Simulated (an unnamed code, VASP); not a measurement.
**Two plane-wave programs on HC8Cl**

The input INCAR:

```
PREC     = Accurate       # precision mode
ENCUT    = 520            # plane-wave cutoff, eV
EDIFF    = 1E-6           # SCF threshold, eV
ISMEAR   = 0              # smearing method
SIGMA    = 0.1            # smearing width, eV
LREAL    = F              # projectors in reciprocal space
LASPH    = T              # aspherical terms in the spheres
NELM     = 120            # most SCF steps
ALGO     = Normal         # electronic algorithm
ISIF     = 2              # what is computed and relaxed
LWAVE    = F              # write WAVECAR
LCHARG   = F              # write CHGCAR
LDIPOL   = T            
IDIPOL   = 3            
DIPOL    = 0.5 0.5 0.245
GGA      = PE             # functional
IVDW     = 12             # dispersion correction
NBANDS   = 31             # bands
GGA_COMPAT= F            
NELMDL   = -8
```

Contents of KPOINTS:

```
Automatic mesh
0
Gamma
  6 6 1
```

POSCAR

```
HC8Cl
1.0
    4.9314011751      0.0000000000      0.0000000000
   -2.4657005876      4.2707186939      0.0000000000
    0.0000000000      0.0000000000     18.0000000000
C Cl H
8 1 1
Direct
    0.1666666667      0.3333333333      0.2222222222
    0.1666666667      0.8333333333      0.2222222222
    0.6666666667      0.3333333333      0.2222222222
    0.6666666667      0.8333333333      0.2222222222
    0.3333333333      0.1666666667      0.2222222222
    0.3333333333      0.6666666667      0.2222222222
    0.8333333333      0.1666666667      0.2222222222
    0.8333333333      0.6666666667      0.2222222222
    0.0358721973      0.3333333333      0.3377777778
    0.2974611360      0.3333333333      0.3377777778
```

Input for the unnamed code:

```yaml
crystal:
  lattice:
    - [4.9314011751, 0.0, 0.0]
    - [-2.4657005876, 4.2707186939, 0.0]
    - [0.0, 0.0, 18.0]
  atoms:
    - { symbol: C, position: [0.1666666667, 0.3333333333, 0.2222222222] }
    - { symbol: C, position: [0.1666666667, 0.8333333333, 0.2222222222] }
    - { symbol: C, position: [0.6666666667, 0.3333333333, 0.2222222222] }
    - { symbol: C, position: [0.6666666667, 0.8333333333, 0.2222222222] }
    - { symbol: C, position: [0.3333333333, 0.1666666667, 0.2222222222] }
    - { symbol: C, position: [0.3333333333, 0.6666666667, 0.2222222222] }
    - { symbol: C, position: [0.8333333333, 0.1666666667, 0.2222222222] }
    - { symbol: C, position: [0.8333333333, 0.6666666667, 0.2222222222] }
    - { symbol: Cl, position: [0.0358721973, 0.3333333333, 0.3377777778] }
    - { symbol: H, position: [0.297461136, 0.3333333333, 0.3377777778] }
basis:
  ecutwfc: 420
kpoints:
  mp_grid: { grid: [6, 6, 1] }
hamiltonian:
  xc: pbe
  pseudopotentials: { kind: paw, paw: { folder: soft_1 } }
  dispersion: d3bj
scf:
  occupations: { method: gaussian, width: 0.1 }
output:
  forces: true
  eigenvalues: true
efield:
  axis: 3
  dipole_correction: true
  ramp_width: 0.04
```

Alike in both runs: task single point; functional PBE; dispersion D3(BJ); k mesh 6 × 6 × 1; occupations gaussian, width 0.1 eV; no spin polarisation.

```csv
,VASP,unnamed code
version,VASP 6.6.1,unnamed code
potentials or method,"VASP PAW PBE potentials, release 64 (C, Cl, H), cutoff 520 eV","scalar-relativistic, plane waves, PAW"
valence electrons in the cell,40,40
```

|  | VASP | unnamed code | unnamed code less VASP |
| --- | --- | --- | --- |
| gap on the k mesh at the Fermi level (eV) | 0.50 | 0.50 | +0.002 |
| least direct gap on the mesh (eV) | 0.50 | 0.50 | +0.002 |
| rms of the force components (eV/Å) | 1.570 | 1.570 | +0.0002 |

Atom by atom the forces differ by 0.028 eV/Å (rms over components).

Time and hardware:

|  | unnamed code | VASP |
| --- | --- | --- |
| wall time | 23 s | not given |
| run on | 1 thread | 1 core |
| processor | Arm Neoverse V1 | Intel Xeon 8259CL |
| launch command | `dft run input.yaml --threads 1 --pin off --max-ram 3072MiB --backend cpu --events-out ev --progress --plain --runs-dir out` | `mpirun -np 1 vasp_std > vasp.out` |

Each run was timed once on a shared host, so it is rough. A run may also have computed things that aren't shown. The unnamed code was a development build. These times show the scale of the cost.
